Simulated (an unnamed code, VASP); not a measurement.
## Two plane-wave programs on Mg24O25

```
CELL_PARAMETERS angstrom
5.22957 -3.01929 -4.17804
-5.22957 3.01929 -4.17804
5.22957 9.05787 4.17804
ATOMIC_POSITIONS crystal
Mg 0.79106 0.62631 0.16845
Mg 0.28877 0.13271 0.17369
Mg 0.62782 0.95288 0.33110
Mg 0.12253 0.45246 0.32930
Mg 0.46175 0.29114 0.50265
Mg 0.96315 0.78973 0.50582
Mg 0.29249 0.62618 0.66874
Mg 0.78780 0.11700 0.66270
Mg 0.12398 0.95924 0.83675
Mg 0.62307 0.45813 0.83504
Mg 0.94754 0.29014 0.99116
Mg 0.45180 0.78924 0.99780
Mg 0.86634 0.04015 0.16132
Mg 0.36782 0.53868 0.16462
Mg 0.70694 0.37714 0.33765
Mg 0.20159 0.87676 0.33607
Mg 0.54062 0.69695 0.49325
Mg 0.03841 0.20354 0.49876
Mg 0.37762 0.04067 0.66938
Mg 0.88186 0.53981 0.67611
Mg 0.20627 0.37190 0.83211
Mg 0.70541 0.87073 0.83035
Mg 0.04153 0.71284 0.00446
Mg 0.53680 0.20373 0.99819
O 0.03885 0.87966 0.17041
O 0.54326 0.37305 0.16225
O 0.87412 0.20583 0.33144
O 0.36629 0.71675 0.33010
O 0.72645 0.54359 0.51453
O 0.20966 0.04246 0.50374
O 0.54017 0.86872 0.66248
O 0.04134 0.36981 0.66563
O 0.37319 0.20759 0.83438
O 0.87511 0.70894 0.83750
O 0.20271 0.54110 0.99643
O 0.69876 0.03657 0.99388
O 0.61971 0.78729 0.16333
O 0.10323 0.28627 0.15262
O 0.46291 0.11293 0.33700
O 0.95517 0.62376 0.33568
O 0.28611 0.45669 0.50468
O 0.79053 0.95006 0.49679
O 0.13057 0.79340 0.67324
O 0.62662 0.28884 0.67076
O 0.95431 0.12116 0.82975
O 0.45615 0.62252 0.83272
O 0.78812 0.46012 0.00150
O 0.28928 0.96112 0.00457
O 0.41460 0.41441 0.33352
```

Alike in both runs: functional PBE; k mesh 2 × 2 × 2; occupations gaussian, width 0.05 eV; collinear spin.

The unnamed code relaxed the structure, and its values are those at the end. VASP's run is a single point on that final structure, the one shown.

|  | VASP | unnamed code |
| --- | --- | --- |
| version | VASP 6.6.1 | unnamed code |
| potentials or method | VASP PAW PBE potentials, release 64 (Mg, O) | scalar-relativistic, plane waves, PAW |
| plane-wave cutoff (eV) | 520 | 420 |
| valence electrons in the cell | 198 | 390 |

|  | VASP | unnamed code | unnamed code less VASP |
| --- | --- | --- | --- |
| rms of the force components (eV/Å) | 0.009 | 0.009 | -0.0001 |
| net moment per atom (μB) | 0.04 | 0.04 | 0.000 |
| size of the moment on the site where the two differ most (μB) | 0.85 | 0.94 | +0.087 |

Site moments also hang on the region over which each program counts them. With one functional, cell and mesh, what is left measures potentials, basis and numerics. VASP's potentials hold 198 valence electrons a cell and the unnamed code's 390, so a difference there can come from the potentials and not from the codes.

The k mesh is coarse, so the values compare programs but aren't converged.

Time and hardware:

- unnamed code: 11 min of wall time on 4 threads of an Arm Neoverse V1, started by `dft run input.yaml --threads 4 --pin off --max-ram 10240MiB --backend cpu --events-out ev --progress --plain --runs-dir out`.

Each run was timed once on a host shared with other jobs, which can slow it. The unnamed code's time covers its whole relaxation, of 19 steps. The unnamed code was a development build. These times show the scale of the cost.
